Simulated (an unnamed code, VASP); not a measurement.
CsCl: VASP beside the unnamed code

INCAR

```
SYSTEM = CsCl
PREC = Accurate
ENCUT = 500
EDIFF = 1E-6
ISMEAR = 0
SIGMA = 0.05
LREAL = .FALSE.
LASPH = .TRUE.
NELM = 120
ALGO = Normal
ISIF = 2
LWAVE = .FALSE.
LCHARG = .FALSE.
GGA = PS
NBANDS = 15
GGA_COMPAT = .FALSE.
```

KPOINTS

```
regular mesh
0
G
  6 6 6
  0 0 0
```

The input POSCAR:

```
CsCl
1.0
    0.0000000000      3.6504000000      3.6504000000
    3.6504000000      0.0000000000      3.6504000000
    3.6504000000      3.6504000000      0.0000000000
Cs Cl
1 1
Direct
    0.0000000000      0.0000000000      0.0000000000
    0.5000000000      0.5000000000      0.5000000000
```

Input for the unnamed code:

```yaml
crystal:
  lattice:
    - [0.0, 3.6504, 3.6504]
    - [3.6504, 0.0, 3.6504]
    - [3.6504, 3.6504, 0.0]
  atoms:
    - { symbol: Cs, position: [0.0, 0.0, 0.0] }
    - { symbol: Cl, position: [0.5, 0.5, 0.5] }
basis:
  ecutwfc: 420
kpoints:
  mp_grid: { grid: [6, 6, 6] }
hamiltonian:
  xc: pbesol
scf:
  occupations: { method: gaussian, width: 0.05 }
output:
  forces: true
  stress: true
  eigenvalues: true
```

Change from the starting cell: strain +0.040 along x and y, +0.040 along z, atoms carried along.

Alike in both runs: task single point; functional PBEsol; k mesh 6 × 6 × 6; occupations gaussian, width 0.05 eV; no spin polarisation.

|  | VASP | unnamed code |
| --- | --- | --- |
| version | VASP 6.6.1 | unnamed code |
| potentials or method | VASP PAW PBE potentials, release 64 (Cs_sv, Cl), cutoff 500 eV | scalar-relativistic, plane waves, PAW |
| valence electrons in the cell | 16 | 16 |

```csv
,VASP,unnamed code,unnamed code less VASP
gap on the k mesh at the Fermi level (eV),4.48,4.48,+0.009
least direct gap on the mesh (eV),4.48,4.48,+0.009
pressure (GPa),-1.6,-1.6,0.00
```

VASP's potentials were made for PBE, not for PBEsol.

Neither program's run includes spin-orbit coupling.
